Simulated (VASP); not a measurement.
# KI in VASP: single point with HSE06

Aim: the single point of KI with HSE06.

Program: VASP 6.6.1. These are calculated values, not measurements. Logs are shortened: lines on timing, memory, paths and dates and some standing lists are left out, and cuts for length are marked.

## (1) The cell of the first run

The typed cell holds 4 atoms: a = 4.631 Å, b = 4.631 Å, c = 8.120 Å, α = 90.00°, β = 90.00°, γ = 119.99°.

## (2) Single point, HSE06 (strain -5.5%)

POSCAR reads:

```
KI
1.0
    2.3155894493     -4.0103014314      0.0000000000
    2.3155894493      4.0103014314      0.0000000000
    0.0000000000      0.0000000000      8.1200411858
K I
2 2
Direct
    0.5000000000      0.5000000000      0.5000000000
    0.5000000000      0.5000000000      0.0000000000
    0.8333973524      0.1666026476      0.2500000000
    0.1666026476      0.8333973524      0.7500000000
```

INCAR.step1 reads:

```
PREC     = Accurate       # precision mode
ENCUT    = 520            # plane-wave cutoff, eV
EDIFF    = 1E-5           # SCF threshold, eV
ISMEAR   = 0              # smearing method
SIGMA    = 0.01           # smearing width, eV
LREAL    = F              # projectors in reciprocal space
LASPH    = T              # aspherical terms in the spheres
NELM     = 80             # most SCF steps
ALGO     = Normal         # electronic algorithm
ISIF     = 2              # what is computed and relaxed
LWAVE    = T              # write WAVECAR
LCHARG   = F              # write CHGCAR
NBANDS   = 24             # bands
GGA      = PE             # functional
KPAR     = 4
```

INCAR.step2 reads:

```
PREC     = Accurate       # precision mode
ENCUT    = 520            # plane-wave cutoff, eV
EDIFF    = 1E-6           # SCF threshold, eV
ISMEAR   = 0              # smearing method
SIGMA    = 0.01           # smearing width, eV
LREAL    = F              # projectors in reciprocal space
LASPH    = T              # aspherical terms in the spheres
NELM     = 80             # most SCF steps
ALGO     = Normal         # electronic algorithm
ISIF     = 2              # what is computed and relaxed
LWAVE    = F              # write WAVECAR
LCHARG   = F              # write CHGCAR
GGA      = PE             # functional
LHFCALC  = T              # exact exchange
HFSCREEN = 0.2079         # screening, 1/A
PRECFOCK = Normal       
NBANDS   = 24             # bands
ISTART   = 1            
KPAR     = 4
```

KPOINTS reads:

```
Automatic mesh
0
Gamma
  6 6 2
```

Potentials or basis: VASP PAW PBE potentials, release 64 (K_sv, I).

On the command line:

```bash
$ cat potpaw_PBE.64/K_sv/POTCAR potpaw_PBE.64/I/POTCAR > POTCAR
$ cp INCAR.step1 INCAR
$ mpirun -np 4 vasp_std > vasp.out
$ cp INCAR.step2 INCAR
$ mpirun -np 4 vasp_std > vasp.out
```

OUTCAR:

```text
PREC = Accurate
   ENCUT = 520
   EDIFF = 1E-6
   ISMEAR = 0
   LREAL = F
   LASPH = T
   NELM = 80
   ISIF = 2
   GGA = PE
   LHFCALC = T
   HFSCREEN = 0.2079
   PRECFOCK = Normal
   ISTART = 1

 ion  position               nearest neighbor table
   1  0.500  0.500  0.500-   4 3.36   3 3.36   4 3.36   3 3.36   3 3.36   4 3.36
   2  0.500  0.500  0.000-   4 3.36   3 3.36   4 3.36   3 3.36   3 3.36   4 3.36
   3  0.833  0.167  0.250-   1 3.36   2 3.36   1 3.36   2 3.36   1 3.36   2 3.36
   4  0.167  0.833  0.750-   1 3.36   2 3.36   1 3.36   2 3.36   1 3.36   2 3.36

  LATTYP: Found a base centered orthorhombic cell.
 ALAT       =     4.6311788986
 B/A-ratio  =     1.7318706615
 C/A-ratio  =     1.7533421540

  Lattice vectors:

 A1 = (   2.3155894493,  -4.0103014314,   0.0000000000)
 A2 = (   2.3155894493,   4.0103014314,   0.0000000000)
 A3 = (   0.0000000000,   0.0000000000,   8.1200411858)

Analysis of symmetry for initial positions (statically):
=====================================================================
 Subroutine PRICEL returns:
 Original cell was already a primitive cell.

 Routine SETGRP: Setting up the symmetry group for a
 base centered orthorhombic supercell.

 Subroutine GETGRP returns: Found  8 space group operations
 (whereof  4 operations were pure point group operations)
 out of a pool of  8 trial point group operations.

The static configuration has the point symmetry C_2h.
 The point group associated with its full space group is D_2h.

Analysis of symmetry for dynamics (positions and initial velocities):
=====================================================================
 Subroutine PRICEL returns:
 Original cell was already a primitive cell.

 Routine SETGRP: Setting up the symmetry group for a
 base centered orthorhombic supercell.

 Subroutine GETGRP returns: Found  8 space group operations
 (whereof  4 operations were pure point group operations)
 out of a pool of  8 trial point group operations.

The dynamic configuration has the point symmetry C_2h.
 The point group associated with its full space group is D_2h.

 Subroutine INISYM returns: Found  8 space group operations
 (whereof  4 operations are pure point group operations),
[... 103 lines left out ...]
   NSW    =      0    number of steps for IOM
   IBRION =     -1    ionic relax: 0-MD 1-quasi-New 2-CG
   NFREE  =      0    steps in history (QN), initial steepest desc. (CG)
   ISIF   =      2    stress and relaxation
   ISYM   =      3    0-nonsym 1-usesym 2-fastsym
   POTIM  = 0.5000    time-step for ionic-motion
   TEBEG  =    0.0;   TEEND  =   0.0 temperature during run
   PSTRESS=    0.0 pullay stress
   NELECT =      32.0000    total number of electrons
   NUPDOWN=      -1.0000    fix difference up-down
   EMIN   =  10.00;   EMAX   =-10.00  energy-range for DOS
   EFERMI =   0.00;   METHOD = LEGACY
   ISMEAR =     0;   SIGMA  =   0.01  broadening in eV -4-tet -1-fermi 0-gaus
   EFERMI_NEDOS =   21; number of points for ismear=-14 and -15
   IALGO  =     38    algorithm
   IMIX   =      1    mixing-type and parameters
     AMIX     =   0.40;   BMIX     =  1.00
     AMIX_MAG =   1.60;   BMIX_MAG =  1.00
  volume/ion in A,a.u.               =      37.70       254.43
  Fermi-wavevector in a.u.,A,eV,Ry     =   0.976448  1.845220 12.972490  0.953451
  Thomas-Fermi vector in A             =   2.107068
   LORBIT       =      0    0 simple, 1 ext, 2 COOP (PROOUT), +10 PAW based schemes
   GGA     = PE    functional components
   LHFCALC =     T    Hartree Fock is set to
   PRECFOCK=normal    Normal, Fast or Accurate (Low or Medium for compatibility)
   ENCUT4O =  -1.0   cutoff for four orbital integrals eV
   NKREDX  =     1    reduce k-point grid by
   NKREDY  =     1    reduce k-point grid by
   NKREDZ  =     1    reduce k-point grid by
   AEXX    =    0.2500 exact exchange contribution
   HFSCREEN=    0.2079 screening length (either q_TF or 0.3 A-1)
   HFSCREENC=   0.2079 screening length for correlation (either q_TF or 0.3 A-1)
   ENCUTFOCK=  -1.0 apply spherical cutoff to Coloumb kernel
   IVDW    =     0    specifies the selected vdW correction
   LEPSILON=     F    determine dielectric tensor
   LRPA    =     F    only Hartree local field effects (RPA)
 non-spin polarized calculation
 Gauss-broadening in eV      SIGMA  =   0.01
  energy-cutoff  :      520.00
  volume of cell :      150.81
 maximum number of plane-waves:      4083
 NGX is ok and might be reduce to    36

 number of electron      31.9999998 magnetization

 Free energy of the ion-electron system (eV)
  ---------------------------------------------------
  ext. energy  EPLUGINS =         0.00000000
  ---------------------------------------------------
  free energy    TOTEN  =       -12.44338349 eV

  energy without entropy =      -12.44338349  energy(sigma->0) =      -12.44338349

 E-fermi :  -0.0805     XC(G=0):  -6.5433

 val. band max:       -0.1382518549   @ k =   0.0000   0.0000   0.0000
 cond. band min:       5.1474931224   @ k =   0.0000   0.0000   0.0000
 fundamental gap:      5.2857449773
 Fermi energy:        -0.0804571556

 k-point     1 :       0.0000    0.0000    0.0000
  band No.  band energies     occupation
      1     -30.9024      2.00000
      2     -30.8910      2.00000
      3     -13.4986      2.00000
      4     -13.0579      2.00000
      5     -13.0579      2.00000
      6     -13.0314      2.00000
[... 637 lines left out ...]
     23       9.3964      0.00000
     24       9.3964      0.00000

 [... further k-points ...]

------------------------ aborting loop because EDIFF is reached ----------------------------------------

  FORCE on cell =-STRESS in cart. coord.  units (eV):
  Direction    XX          YY          ZZ          XY          YZ          ZX
  --------------------------------------------------------------------------------------
  -------------------------------------------------------------------------------------
  Total        3.1401421      3.1361432      3.4539961      0.0000000      0.0000000      0.0000000
  in kB       33.3605406     33.3180569     36.6948926      0.0000000      0.0000000      0.0000000
  external PRESSURE =      34.4578301 kB  Pullay stress =       0.0000000 kB

 VOLUME and BASIS-vectors are now :
 -----------------------------------------------------------------------------
  energy-cutoff  :      520.00
  volume of cell :      150.81
      direct lattice vectors                 reciprocal lattice vectors
     2.315589449 -4.010301431  0.000000000     0.215927741 -0.124678907  0.000000000
     2.315589449  4.010301431  0.000000000     0.215927741  0.124678907  0.000000000
     0.000000000  0.000000000  8.120041186     0.000000000  0.000000000  0.123152085

 POSITION                                       TOTAL-FORCE (eV/Angst)
 -----------------------------------------------------------------------------------
      2.31559      0.00000      4.06002         0.000000      0.000000      0.000000
      2.31559      0.00000      0.00000         0.000000      0.000000      0.000000
      2.31559     -2.67405      2.03001         0.000000      0.000812      0.000000
      2.31559      2.67405      6.09003         0.000000     -0.000812      0.000000
 -----------------------------------------------------------------------------------
    total drift:                               -0.000000     -0.000000      0.000000

  FREE ENERGIE OF THE ION-ELECTRON SYSTEM (eV)
  ---------------------------------------------------
  free  energy   TOTEN  =       -12.4433834916 eV

  energy  without entropy=      -12.4433834916  energy(sigma->0) =      -12.44338349
```

OSZICAR.step1:

```text
N       E                     dE             d eps       ncg     rms          rms(c)
DAV:   1     0.217293472355E+03    0.21729E+03   -0.13545E+04  1248   0.113E+03
DAV:   2     0.683685204217E+01   -0.21046E+03   -0.19959E+03  1528   0.288E+02
DAV:   3    -0.102431181944E+02   -0.17080E+02   -0.17012E+02  2072   0.694E+01
DAV:   4    -0.108312733822E+02   -0.58816E+00   -0.58691E+00  1832   0.127E+01
DAV:   5    -0.108543504982E+02   -0.23077E-01   -0.23077E-01  1816   0.165E+00    0.609E+00
DAV:   6    -0.107175053621E+02    0.13685E+00   -0.18850E-01  1680   0.225E+00    0.422E+00
DAV:   7    -0.107222401936E+02   -0.47348E-02   -0.36572E-01  1544   0.271E+00    0.853E-01
DAV:   8    -0.107199104382E+02    0.23298E-02   -0.63149E-02  1584   0.133E+00    0.201E-01
DAV:   9    -0.107205469260E+02   -0.63649E-03   -0.21808E-03  1688   0.229E-01    0.123E-01
DAV:  10    -0.107209255665E+02   -0.37864E-03   -0.43872E-04  1736   0.904E-02    0.700E-02
DAV:  11    -0.107211097466E+02   -0.18418E-03   -0.21280E-04  1464   0.788E-02    0.222E-02
DAV:  12    -0.107211108043E+02   -0.10577E-05   -0.84346E-06  1296   0.148E-02
   1 F= -.10721111E+02 E0= -.10721111E+02  d E =-.361876E-27
```

It took 44 min on 4 MPI ranks of Intel Xeon Platinum 8488C (Sapphire Rapids), shared host; peak memory 0.49 GiB.

Results:

- Free energy: -12.4434 eV
- Pressure: 3.4 GPa
- Band gap on the k mesh: 5.29 eV

Caveat: the cell differs from its parent crystal (strain -5.5%); the cell stands under pressure; the PAW data sets were made with another functional, which shifts forces and pressure a little; spin-orbit coupling is left out, which moves the levels of the heavy elements.
